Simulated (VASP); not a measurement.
# Sr: single point with revPBE

Sr:

```
Sr
1.0
     3.83773    0.00000    0.00000
     0.00000    3.83773    0.00000
     0.00000    0.00000    3.83773
Sr
1
Cartesian
  0.0000 0.0000 0.0000
```

This isn't the form of Sr at room conditions, which is fcc.

```
Program                : VASP 6.6.1
Task                   : single point
Functional             : revPBE
Potentials or basis    : VASP PAW PBE potentials, release 64 (Sr_sv)
Cutoff                 : 500 eV
k mesh                 : 13 × 13 × 13
Occupations            : fermi-dirac, width 0.1 eV
Spin                   : no spin polarisation
Dipole correction      : no
Further INCAR settings : ALGO = Normal; EDIFF = 1e-06; NBANDS = 11
```

```
Pressure               : 0.6 GPa
Band gap on the k mesh : zero (bands 5 and 6 overlap by 0.61 eV)
```

Levels at points of the mesh, in eV from the Fermi level:
| k point | band 2 | band 3 | band 4 | band 5 | band 6 | band 7 | band 8 | band 9 |
| --- | --- | --- | --- | --- | --- | --- | --- | --- |
| (0.00, 0.00, 0.00) | -18.72 | -18.72 | -18.72 | -3.39 | 0.76 | 0.76 | 4.97 | 4.97 |

Run time: 46 s on 1 thread of Intel Xeon 8481C, with other jobs on the host, peak memory 0.18 GiB.

Caveat: the PAW data sets were made with another functional, which shifts forces and pressure a little.
